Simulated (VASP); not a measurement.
Here is a VASP 6.6.1 calculation.

The input INCAR:

```
SYSTEM = H2CO2
PREC     = Accurate       ! precision mode
ENCUT    = 520            ! plane-wave cutoff, eV
EDIFF    = 1E-6           ! SCF threshold, eV
ISMEAR   = -1             ! smearing method
SIGMA    = 0.02           ! smearing width, eV
LREAL    = Auto         
LASPH    = .True.         ! aspherical terms in the spheres
NELM     = 120            ! most SCF steps
ALGO     = Normal         ! electronic algorithm
ISIF     = 2              ! what is computed and relaxed
LWAVE    = .False.        ! write WAVECAR
LCHARG   = .False.        ! write CHGCAR
GGA      = PE             ! functional
IVDW     = 12             ! dispersion correction
NBANDS   = 98             ! bands
GGA_COMPAT= .False.
```

Contents of KPOINTS:

```
Automatic mesh
0
Gamma
  1 1 1
  0 0 0
```

Contents of POSCAR:

```
H2CO2
1.0
    7.9581140000      0.0000000000      0.0000000000
    0.0000000000      7.9581140000      0.0000000000
    0.0000000000      0.0000000000      7.9581140000
O C H
16 8 16
Direct
    0.5164540242      0.8994593443      0.6140776571
    0.7402758995      0.9728435657      0.4591037525
    0.4964492843      0.1455244295     -0.0015204608
    0.2866633979      0.2753793173      0.1326193618
    0.9802448168      0.3117321516      0.2824412920
    1.0253057446      0.5857543634      0.2926949777
    0.8212247274      0.5373258036      0.8332627555
    0.6700582575      0.4869746777      0.5876015347
   -0.0389665190      0.8993588179      0.9225552687
    0.2334724031      0.9720142235      0.8795928281
    0.3583135401      0.7211005020      0.2456109576
    0.3587910402      0.5765185068     -0.0138977652
    0.2812349760      0.5038128381      0.5609871887
    0.1031902785      0.3676499231      0.7345835961
    0.1383116653      0.8359015717      0.5654731762
    0.1921058180      1.0853325298      0.4485107904
    0.6233135137      1.0109053477      0.5476548841
    0.4294736165      0.2430224046      0.1177037675
    0.9271166510      0.4666557931      0.2785081993
    0.6844209570      0.5404421198      0.7283007004
    0.1012048835      0.9983521221      0.9424720480
    0.4101222978      0.6861676020      0.0866913945
    0.2483126027      0.3941763086      0.6814302987
    0.1230944920      0.9491696148      0.4424792105
    0.5114151418      0.7911170913      0.5587127804
    0.5966489045      1.1308709576      0.5978175231
    0.3999063095      0.0937408034     -0.0572120480
    0.5368357377      0.2879953718      0.2054381227
    1.1077373358      0.3032376767      0.2514163532
    0.7919338677      0.4804655978      0.2574102356
    0.9174032943      0.4799001371      0.7798204449
    0.5812306785      0.5925650223      0.7966963027
    0.0092484224      0.8046755802      0.8601284174
    0.0769277746      1.1036534536      1.0274921922
    0.2587547753      0.6512598337      0.2692472111
    0.5121690893      0.7716652463      0.0583932324
    0.1676527881      0.5552948852      0.5296229735
    0.3538275526      0.3268990618      0.7323343194
    0.2216731251      0.8786252622      0.6498775966
    0.0483531651      0.9054532267      0.3311337334
```

Potentials or basis: VASP PAW PBE potentials, release 64 (O, C, H).

Run with:

```bash
$ cat potpaw_PBE.64/O/POTCAR potpaw_PBE.64/C/POTCAR potpaw_PBE.64/H/POTCAR > POTCAR
$ mpirun -np 1 vasp_gam > vasp.out
```

(1) Predict the pressure.

(2) Estimate the dispersion energy per atom.

(3) Estimate the largest force.

(4) What does it give for the band gap on the k mesh?

Results:

(1) 1.0 GPa.

(2) -0.046 eV.

(3) 5.513 eV/Å.

(4) 4.29 eV.

Caveat: the k points lie up to 0.79 Å⁻¹ apart.

The PBE+D3(BJ) single point behind this (40 atoms in its input) took 2.2 min on one MPI rank of Intel Xeon (Emerald Rapids). The host was shared, so the time is rough.
